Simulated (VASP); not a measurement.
# Ta2N (P-3m1) in VASP: a series of runs

Ta2N is run at these levels: PBEsol; tasks: single point.

Program: VASP 6.6.1. These are calculated values, not measurements. Logs are shortened: lines on timing, memory, paths and dates and some standing lists are left out, and cuts for length are marked.

## 1. The cell of the first run

It takes space group P-3m1 (No. 164, trigonal). Conventional cell: a = 3.107 Å, b = 3.107 Å, c = 5.018 Å, α = 90.00°, β = 90.00°, γ = 120.00°. Within 2.9 Å of Ta (site symmetry 3m) lie 3 N at 2.20 Å. N (site symmetry -3m) has 6 Ta at 2.20 Å within 2.9 Å.

## 2. Single point, PBEsol (13.99 Å³/atom)

INCAR

```
SYSTEM = Ta2N
ALGO = Normal ; EDIFF = 1E-7
ENCUT = 520 ; GGA = PS
ISIF = 2 ; ISMEAR = 0
LASPH = .TRUE. ; LCHARG = .FALSE.
LREAL = .FALSE. ; LWAVE = .FALSE.
NBANDS = 20 ; NELM = 80
PREC = Accurate ; SIGMA = 0.15
```

KPOINTS

```
k-points
0
G
  18 18 10
  0 0 0
```

POSCAR

```
Ta2N
1.0
    3.1072194512      0.0000000000      0.0000000000
   -1.5536097256      2.6909309799      0.0000000000
    0.0000000000      0.0000000000      5.0184701357
Ta N
2 1
Direct
    0.6666666667      0.3333333333      0.7463700642
    0.3333333333      0.6666666667      0.2536299358
    0.0000000000      0.0000000000      0.0000000000
```

Potentials or basis: VASP PAW PBE potentials, release 64 (Ta_pv, N).

Launch:

```console
cat potpaw_PBE.64/Ta_pv/POTCAR potpaw_PBE.64/N/POTCAR > POTCAR
mpirun -np 1 vasp_std > vasp.out
```

OUTCAR:

```text
SYSTEM = Ta2N
   EDIFF = 1E-7
   ENCUT = 520
   GGA = PS
   ISIF = 2
   ISMEAR = 0
   LASPH = .TRUE.
   LREAL = .FALSE.
   NELM = 80
   PREC = Accurate

 ion  position               nearest neighbor table
   1  0.667  0.333  0.746-   3 2.20   3 2.20   3 2.20   2 3.05   2 3.05   2 3.05   2 3.11   2 3.11
                             2 3.11
   2  0.333  0.667  0.254-   3 2.20   3 2.20   3 2.20   1 3.05   1 3.05   1 3.05   1 3.11   1 3.11
                             1 3.11
   3  0.000  0.000  0.000-   1 2.20   2 2.20   1 2.20   2 2.20   1 2.20   2 2.20

  LATTYP: Found a hexagonal cell.
 ALAT       =     3.1072194512
 C/A-ratio  =     1.6151000000

  Lattice vectors:

 A1 = (   3.1072194512,   0.0000000000,   0.0000000000)
 A2 = (  -1.5536097256,   2.6909309799,   0.0000000000)
 A3 = (   0.0000000000,   0.0000000000,   5.0184701357)

Analysis of symmetry for initial positions (statically):
=====================================================================
 Subroutine PRICEL returns:
 Original cell was already a primitive cell.

 Routine SETGRP: Setting up the symmetry group for a
 hexagonal supercell.

 Subroutine GETGRP returns: Found 12 space group operations
 (whereof 12 operations were pure point group operations)
 out of a pool of 24 trial point group operations.

The static configuration has the point symmetry D_3d.

Analysis of symmetry for dynamics (positions and initial velocities):
=====================================================================
 Subroutine PRICEL returns:
 Original cell was already a primitive cell.

 Routine SETGRP: Setting up the symmetry group for a
 hexagonal supercell.

 Subroutine GETGRP returns: Found 12 space group operations
 (whereof 12 operations were pure point group operations)
 out of a pool of 24 trial point group operations.

The dynamic configuration has the point symmetry D_3d.

 Subroutine INISYM returns: Found 12 space group operations
 (whereof 12 operations are pure point group operations),
 and found     1 'primitive' translations

----------------------------------------------------------------------------------------

                                     Primitive cell

  volume of cell :      41.9610

  direct lattice vectors                    reciprocal lattice vectors
     3.107219451  0.000000000  0.000000000     0.321831147  0.185809299  0.000000000
    -1.553609726  2.690930980  0.000000000     0.000000000  0.371618599  0.000000000
     0.000000000  0.000000000  5.018470136     0.000000000  0.000000000  0.199263914

  length of vectors
     3.107219451  3.107219451  5.018470136     0.371618599  0.371618599  0.199263914

  position of ions in fractional coordinates (direct lattice)
     0.666666667  0.333333333  0.746370064
     0.333333333  0.666666667  0.253629936
     0.000000000  0.000000000  0.000000000

  ion indices of the primitive-cell ions
   primitive index   ion index
                 1           1
                 2           2
                 3           3

----------------------------------------------------------------------------------------

 KPOINTS: k-points

Automatic generation of k-mesh.
 Grid dimensions read from file:
 generate k-points for:   18   18   10

 Generating k-lattice:

  Cartesian coordinates                     Fractional coordinates (reciprocal lattice)
     0.017879508  0.010322739  0.000000000     0.055555556 -0.000000000  0.000000000
     0.000000000  0.020645478  0.000000000     0.000000000  0.055555556  0.000000000
     0.000000000  0.000000000  0.019926391     0.000000000  0.000000000  0.100000000

  Length of vectors
     0.020645478  0.020645478  0.019926391

  Shift w.r.t. Gamma in fractional coordinates (k-lattice)
     0.000000000  0.000000000  0.000000000

 Subroutine IBZKPT returns following result:
 ===========================================

 Found    330 irreducible k-points:

 Following reciprocal coordinates:
            Coordinates               Weight
  0.000000  0.000000  0.000000      1.000000
  0.055556  0.000000  0.000000      6.000000
  0.111111  0.000000  0.000000      6.000000
  0.166667 -0.000000  0.000000      6.000000
  0.222222 -0.000000  0.000000      6.000000
  0.277778  0.000000  0.000000      6.000000
[... 16 lines left out ...]
  0.333333  0.111111  0.000000     12.000000
  0.388889  0.111111  0.000000     12.000000
 [... further k-points ...]
   k-points           NKPTS =    330   k-points in BZ     NKDIM =    330   number of bands    NBANDS=     20
   number of dos      NEDOS =    301   number of ions     NIONS =      3
   total plane-waves  NPLWV =  23040
   dimension x,y,z NGX =    24 NGY =   24 NGZ =   40
   dimension x,y,z NGXF=    48 NGYF=   48 NGZF=   80
   ions per type =               2   1
   NGX,Y,Z   is equivalent  to a cutoff of  12.84, 12.84, 13.25 a.u.
   NGXF,Y,Z  is equivalent  to a cutoff of  25.68, 25.68, 26.50 a.u.
 SYSTEM =  Ta2N
   PREC   = accura    normal or accurate (medium, high low for compatibility)
   ISTART =      0    job   : 0-new  1-cont  2-samecut
   ICHARG =      2    charge: 1-file 2-atom 10-const
   ISPIN  =      1    spin polarized calculation?
   LNONCOLLINEAR =      F non collinear calculations
   LSORBIT =      F    spin-orbit coupling
   LASPH  =      T    aspherical Exc in radial PAW
   ENCUT  =  520.0 eV  38.22 Ry    6.18 a.u.   5.78  5.78  9.33*2*pi/ulx,y,z
   NELM   =     80;   NELMIN=  2; NELMDL= -5     # of ELM steps
   EDIFF  = 0.1E-06   stopping-criterion for ELM
   LREAL  =      F    real-space projection
   EDIFFG = 0.1E-05   stopping-criterion for IOM
   NSW    =      0    number of steps for IOM
   IBRION =     -1    ionic relax: 0-MD 1-quasi-New 2-CG
   NFREE  =      0    steps in history (QN), initial steepest desc. (CG)
   ISIF   =      2    stress and relaxation
   ISYM   =      2    0-nonsym 1-usesym 2-fastsym
   POTIM  = 0.5000    time-step for ionic-motion
   TEBEG  =    0.0;   TEEND  =   0.0 temperature during run
   PSTRESS=    0.0 pullay stress
   NELECT =      27.0000    total number of electrons
   NUPDOWN=      -1.0000    fix difference up-down
   EMIN   =  10.00;   EMAX   =-10.00  energy-range for DOS
   EFERMI =   0.00;   METHOD = LEGACY
   ISMEAR =     0;   SIGMA  =   0.15  broadening in eV -4-tet -1-fermi 0-gaus
   EFERMI_NEDOS =   21; number of points for ismear=-14 and -15
   IALGO  =     38    algorithm
   IMIX   =      4    mixing-type and parameters
     AMIX     =   0.40;   BMIX     =  1.00
     AMIX_MAG =   1.60;   BMIX_MAG =  1.00
  volume/ion in A,a.u.               =      13.99        94.39
  Fermi-wavevector in a.u.,A,eV,Ry     =   1.413343  2.670830 27.178148  1.997538
  Thomas-Fermi vector in A             =   2.534998
   LORBIT       =      0    0 simple, 1 ext, 2 COOP (PROOUT), +10 PAW based schemes
   GGA     = PS    functional components
   LHFCALC =     F    Hartree Fock is set to
   AEXX    =    0.0000 exact exchange contribution
   IVDW    =     0    specifies the selected vdW correction
   LEPSILON=     F    determine dielectric tensor
   LRPA    =     F    only Hartree local field effects (RPA)
 non-spin polarized calculation
 Gauss-broadening in eV      SIGMA  =   0.15
  energy-cutoff  :      520.00
  volume of cell :       41.96
 maximum number of plane-waves:      1152
   NGX = 11   NGY = 11   NGZ = 19

 number of electron      27.0000000 magnetization

 Free energy of the ion-electron system (eV)
  ---------------------------------------------------
  ext. energy  EPLUGINS =         0.00000000
  ---------------------------------------------------
  free energy    TOTEN  =       -36.37179499 eV

  energy without entropy =      -36.35727153  energy(sigma->0) =      -36.36453326

 E-fermi :   7.0329     XC(G=0): -12.8366

 val. band max:        7.0221729020   @ k =   0.2778   0.0556   0.5000
 cond. band min:       7.0375330972   @ k =   0.1111   0.0556   0.0000
 fundamental gap:      0.0153601952
 Fermi energy:         7.0328728776

 k-point     1 :       0.0000    0.0000    0.0000
  band No.  band energies     occupation
      1     -28.5848      2.00000
      2     -27.9091      2.00000
      3     -27.9091      2.00000
      4     -27.8121      2.00000
      5     -27.8121      2.00000
      6     -27.7628      2.00000
[... 12 lines left out ...]
     19       8.1971      0.00000
     20      11.7179      0.00000

 k-point     2 :       0.0556    0.0000    0.0000
  band No.  band energies     occupation
      1     -28.5765      2.00000
      2     -27.9276      2.00000
      3     -27.9155      2.00000
      4     -27.8306      2.00000
      5     -27.8140      2.00000
      6     -27.7653      2.00000
[... 12 lines left out ...]
     19       8.4545      0.00000
     20      11.7253      0.00000

 k-point     3 :       0.1111    0.0000    0.0000
  band No.  band energies     occupation
      1     -28.5520      2.00000
      2     -27.9806      2.00000
      3     -27.9331      2.00000
      4     -27.8831      2.00000
      5     -27.8199      2.00000
      6     -27.7732      2.00000
[... 12 lines left out ...]
     19       9.0830      0.00000
     20      11.6477      0.00000

 k-point     4 :       0.1667   -0.0000    0.0000
  band No.  band energies     occupation
      1     -28.5132      2.00000
      2     -28.0620      2.00000
      3     -27.9609      2.00000
      4     -27.9591      2.00000
      5     -27.8299      2.00000
      6     -27.7870      2.00000
[... 12 lines left out ...]
     19       9.9577      0.00000
     20      11.4432      0.00000

 k-point     5 :       0.2222   -0.0000    0.0000
  band No.  band energies     occupation
      1     -28.4630      2.00000
      2     -28.1616      2.00000
      3     -28.0526      2.00000
      4     -27.9896      2.00000
      5     -27.8433      2.00000
      6     -27.8073      2.00000
[... 12 lines left out ...]
     19      10.8055      0.00000
     20      11.2367      0.00000

 k-point     6 :       0.2778    0.0000    0.0000
  band No.  band energies     occupation
      1     -28.4073      2.00000
      2     -28.2647      2.00000
      3     -28.1466      2.00000
      4     -28.0209      2.00000
      5     -27.8586      2.00000
      6     -27.8339      2.00000
[... 12 lines left out ...]
     19      11.0040      0.00000
     20      11.7090      0.00000

 k-point     7 :       0.3333    0.0000    0.0000
  band No.  band energies     occupation
      1     -28.3898      2.00000
      2     -28.3197      2.00000
      3     -28.2314      2.00000
      4     -28.0495      2.00000
      5     -27.8735      2.00000
      6     -27.8661      2.00000
[... 12 lines left out ...]
     19      10.9666      0.00000
     20      12.2441      0.00000
[... 277 lines left out ...]
 k-point    20 :       0.1667    0.1111    0.0000
  band No.  band energies     occupation
      1     -28.4425      2.00000
      2     -28.1656      2.00000
      3     -28.1265      2.00000
      4     -27.9727      2.00000
      5     -27.8745      2.00000
      6     -27.8157      2.00000
[... 12 lines left out ...]
     19      11.0649      0.00000
     20      11.2303      0.00000

 k-point    21 :       0.2222    0.1111    0.0000
  band No.  band energies     occupation
      1     -28.3895      2.00000
      2     -28.2612      2.00000
      3     -28.1916      2.00000
      4     -28.0181      2.00000
      5     -27.8959      2.00000
      6     -27.8426      2.00000
[... 12 lines left out ...]
     19      11.1747      0.00000
     20      11.7314      0.00000

 k-point    22 :       0.2778    0.1111    0.0000
  band No.  band energies     occupation
      1     -28.3795      2.00000
      2     -28.3049      2.00000
      3     -28.2484      2.00000
      4     -28.0623      2.00000
      5     -27.9151      2.00000
      6     -27.8751      2.00000
[... 12 lines left out ...]
     19      11.2771      0.00000
     20      12.1201      0.00000

 k-point    23 :       0.3333    0.1111    0.0000
  band No.  band energies     occupation
      1     -28.4435      2.00000
      2     -28.3030      2.00000
      3     -28.2493      2.00000
      4     -28.0981      2.00000
      5     -27.9309      2.00000
      6     -27.9107      2.00000
[... 12 lines left out ...]
     19      11.3807      0.00000
     20      11.9383      0.00000

 k-point    24 :       0.3889    0.1111    0.0000
  band No.  band energies     occupation
      1     -28.4901      2.00000
      2     -28.3318      2.00000
      3     -28.2053      2.00000
      4     -28.1212      2.00000
      5     -27.9450      2.00000
      6     -27.9390      2.00000
[... 12 lines left out ...]
     19      11.4672      0.00000
     20      11.7039      0.00000

 [... further k-points ...]
[... 5 lines left out ...]
  --------------------------------------------------------------------------------------
  -------------------------------------------------------------------------------------
  Total       -3.4490162     -3.4490162     -4.9273735      0.0000000      0.0000000      0.0000000
  in kB     -131.6921805   -131.6921805   -188.1396095      0.0000000      0.0000000      0.0000000
  external PRESSURE =    -150.5079902 kB  Pullay stress =       0.0000000 kB

 VOLUME and BASIS-vectors are now :
 -----------------------------------------------------------------------------
  energy-cutoff  :      520.00
  volume of cell :       41.96
      direct lattice vectors                 reciprocal lattice vectors
     3.107219451  0.000000000  0.000000000     0.321831147  0.185809299  0.000000000
    -1.553609726  2.690930980  0.000000000     0.000000000  0.371618599  0.000000000
     0.000000000  0.000000000  5.018470136     0.000000000  0.000000000  0.199263914

 POSITION                                       TOTAL-FORCE (eV/Angst)
 -----------------------------------------------------------------------------------
      1.55361      0.89698      3.74564         0.000000      0.000000      0.096407
     -0.00000      1.79395      1.27283        -0.000000      0.000000     -0.096407
      0.00000      0.00000      0.00000         0.000000      0.000000      0.000000
 -----------------------------------------------------------------------------------
    total drift:                                0.000000     -0.000000      0.000000

  FREE ENERGIE OF THE ION-ELECTRON SYSTEM (eV)
  ---------------------------------------------------
  free  energy   TOTEN  =       -36.3717949931 eV

  energy  without entropy=      -36.3572715291  energy(sigma->0) =      -36.36453326
```

It took 77 s on 1 thread of Intel Xeon 6975P-C (Granite Rapids), shared host; peak memory 0.35 GiB.

Results:

```
Free energy            : -36.3718 eV
Pressure               : -15.1 GPa
Largest force          : 0.096 eV/Å
Band gap on the k mesh : zero (an odd number of electrons rules out a gap without spin polarisation)
```

Forces in eV/Å, atoms in the order of the input:
```
Ta   0.000  0.000  0.096
Ta   0.000  0.000 -0.096
N    0.000  0.000  0.000
```

Caveat: the stress differs along the axes, from -19 to -13 GPa; the PAW data sets were made with another functional, which shifts forces and pressure a little; spin-orbit coupling is left out, which moves the levels of the heavy elements.

## 3. Single point, PBEsol (13.46 Å³/atom)

This run uses another cell than the first one, of 13.46 Å³/atom.

INCAR

```
PREC = Accurate ; ENCUT = 520
EDIFF = 1E-6 ; ISMEAR = 0
SIGMA = 0.15 ; LREAL = False
LASPH = True ; NELM = 60
ALGO = Normal ; ISIF = 2
LWAVE = False ; LCHARG = False
GGA = PS ; NBANDS = 20
```

KPOINTS

```
regular mesh
0
Gamma
  18 18 10
```

POSCAR

```
Ta2N
1.0
    3.0369655970      0.0000000000      0.0000000000
   -1.5184827985      2.6300893574      0.0000000000
    0.0000000000      0.0000000000      5.0550292362
Ta N
2 1
Direct
    0.6666666667      0.3333333333      0.7463700642
    0.3333333333      0.6666666667      0.2536299358
    0.0000000000      0.0000000000      0.0000000000
```

Potentials or basis: VASP PAW PBE potentials, release 64 (Ta_pv, N).

Launch:

```console
cat potpaw_PBE.64/Ta_pv/POTCAR potpaw_PBE.64/N/POTCAR > POTCAR
mpirun -np 1 vasp_std > vasp.out
```

It took 2.6 min on 1 thread of AMD EPYC 9R45 (Zen 5), shared host; peak memory 0.32 GiB.

Results (log left out):

```yaml
Free_energy: -36.4271 eV
Pressure: -4.9 GPa
Largest_force: 0.353 eV/Å
Band_gap_on_the_k_mesh: zero (an odd number of electrons rules out a gap without spin polarisation)
```

Forces on the atoms (eV/Å):
```
Ta   0.000  0.000 -0.353
Ta   0.000  0.000  0.353
N    0.000  0.000  0.000
```

Stress tensor (GPa, compression positive):
```
 -0.94   0.00   0.00
  0.00  -0.94   0.00
  0.00   0.00 -12.70
```

Levels at points of the mesh, in eV from the Fermi level:
```csv
k point,band 10,band 11,band 12,band 13,band 14,band 15,band 16,band 17
"(0.00, 0.00, 0.00)",-5.81,-5.03,-1.19,-0.23,-0.23,0.27,0.74,0.74
"(0.50, 0.00, 0.00)",-6.21,-4.59,-2.41,-1.20,1.08,2.47,3.92,4.09
"(0.00, 0.00, 0.50)",-5.95,-3.26,-2.86,-0.86,-0.86,1.50,2.23,2.30
"(0.50, 0.00, 0.50)",-5.99,-3.54,-2.01,-1.98,-0.47,1.02,3.83,4.04
```

Caveat: the stress differs along the axes, from -13 to -1 GPa; the PAW data sets were made with another functional, which shifts forces and pressure a little; spin-orbit coupling is left out, which moves the levels of the heavy elements.

## 4. Single point, PBEsol (13.46 Å³/atom)

This run uses another cell than the first one, of 13.46 Å³/atom.

INCAR

```
ALGO = Normal
EDIFF = 1E-6
ENCUT = 520
GGA = PS
ISIF = 2
ISMEAR = 0
LASPH = T
LCHARG = F
LREAL = F
LWAVE = F
NBANDS = 20
NELM = 60
PREC = Accurate
SIGMA = 0.15
```

KPOINTS

```
k-points
0
Gamma
  18 18 10
```

POSCAR

```
Ta2N
1.0
    2.9765641044      0.0000000000      0.0000000000
   -1.4882820522      2.5777801304      0.0000000000
    0.0000000000      0.0000000000      5.2622676801
Ta N
2 1
Direct
    0.6666666667      0.3333333333      0.7463700642
    0.3333333333      0.6666666667      0.2536299358
    0.0000000000      0.0000000000      0.0000000000
```

Launch:

```console
cat potpaw_PBE.64/Ta_pv/POTCAR potpaw_PBE.64/N/POTCAR > POTCAR
mpirun -np 1 vasp_std > vasp.out
```

It took 2.4 min on 1 thread of AMD EPYC 9R45 (Zen 5), shared host; peak memory 0.32 GiB.

The run converged. Its results:

```yaml
Free_energy: -36.2511 eV
Pressure: -3.6 GPa
Largest_force: 0.682 eV/Å
Band_gap_on_the_k_mesh: zero (an odd number of electrons rules out a gap without spin polarisation)
```

Forces in eV/Å, atoms in the order of the input:
```
Ta   0.000  0.000 -0.682
Ta   0.000  0.000  0.682
N    0.000  0.000  0.000
```

Stress tensor (GPa, compression positive):
```
  4.04   0.00   0.00
  0.00   4.04   0.00
  0.00   0.00 -18.98
```

Levels at points of the mesh, in eV from the Fermi level:
```
           k point  band 10  band 11  band 12  band 13  band 14  band 15  band 16  band 17
(0.00, 0.00, 0.00)    -5.34    -5.09    -1.55    -0.11    -0.11     0.18     1.32     1.32
(0.50, 0.00, 0.00)    -5.84    -4.52    -2.15    -0.94     0.45     3.06     3.78     4.12
(0.00, 0.00, 0.50)    -5.44    -3.59    -2.93    -0.55    -0.55     1.17     2.24     2.24
(0.50, 0.00, 0.50)    -5.65    -3.64    -1.82    -1.74    -0.61     1.36     4.24     4.42
```

Caveat: the stress differs along the axes, from -19 to 4 GPa; the PAW data sets were made with another functional, which shifts forces and pressure a little; spin-orbit coupling is left out, which moves the levels of the heavy elements.

(Part 1 of 2 ends here.)
